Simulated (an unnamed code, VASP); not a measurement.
## One calculation of YAl2N3, two programs

```
Y Al N
1.0
     2.87627    1.66062    3.65408
    -2.87627    1.66062    3.65408
     0.00000   -3.32123    3.65408
Y Al N
1 2 3
Direct
  0.50000 0.50000 0.50000
  0.73718 0.73718 0.73718
  0.26282 0.26282 0.26282
  0.50000 0.50000 0.00000
  0.00000 0.50000 0.50000
  0.50000 0.00000 0.50000
```

Alike in both runs: functional PBE; k mesh 12 × 12 × 12; occupations gaussian, width 0.1 eV; no spin polarisation.

The unnamed code relaxed the structure, and its values are those at the end. VASP's run is a single point on that final structure, the one shown.

|  | VASP | unnamed code |
| --- | --- | --- |
| version | VASP 6.6.1 | unnamed code |
| potentials or method | VASP PAW PBE potentials, release 64 (Y_sv, Al, N) | scalar-relativistic, plane waves, PAW |
| plane-wave cutoff (eV) | 520 | 420 |
| valence electrons in the cell | 32 | 32 |

```tsv
	VASP	unnamed code	unnamed code less VASP
gap on the k mesh at the Fermi level (eV)	none	none	-
pressure (GPa)	-0.1	0.0	+0.05
rms of the force components (eV/Å)	0.005	0.001	-0.0036
```

A gap of «none» marks a metal or a gap that the smearing closes.

Run times:

|  | unnamed code | VASP |
| --- | --- | --- |
| wall time | 59 s | not given |
| run on | 1 thread | 1 core |
| processor | AMD EPYC 7R43 (Zen 3) | Intel Xeon Platinum 8488C (Sapphire Rapids) |
| launch command | `dft run input.yaml --threads 1 --pin off --max-ram 2560MiB --backend cpu --events-out ev --progress --plain --runs-dir out` | `mpirun -np 1 vasp_std > vasp.out` |

Each time is that of a single run on a host shared with other jobs, which can slow it. The unnamed code's time covers its whole relaxation, of 4 steps. The unnamed code was a development build.
